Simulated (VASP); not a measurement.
## PtSeS: single point with PBE

System: PtSeS, a slab with vacuum.

```
Pt S Se
1.0
     3.61956    0.00000    0.00000
    -1.80978    3.13463    0.00000
     0.00000    0.00000   29.87351
Pt S Se
1 1 1
Direct
  0.00000 0.00000 0.30266
  0.33333 0.66667 0.34345
  0.66667 0.33333 0.25770
```

```
Program             : VASP 6.6.1
Task                : single point
Functional          : PBE
Potentials or basis : VASP PAW PBE potentials, release 64 (Pt, S, Se)
Cutoff              : 400 eV
k mesh              : 6 × 6 × 1
Occupations         : gaussian, width 0.01 eV
Spin                : non-collinear spin, zero start, spin-orbit coupling
Starting moments    : [[0.0, 0.0, 0.0], [0.0, 0.0, 0.0], [0.0, 0.0, 0.0]] μB
```

* Largest force: 0.230 eV/Å
* Net moment: 0.00 μB per cell
* Valence electrons inside the program's atomic spheres: Pt 9.40; S 3.62; Se 3.81

Forces on the atoms (eV/Å):
```
Pt   0.000  0.000  0.132
S    0.000  0.000  0.097
Se   0.000  0.000 -0.230
```

Moments on the atoms (μB; x, y, z):
```
Pt  0.00 0.00 0.00
S   0.00 0.00 0.00
Se  0.00 0.00 0.00
```

Wall time 7.2 min on 1 thread of Intel(R) Xeon(R) Processor (Emerald Rapids) (shared host), peak memory 0.83 GiB.
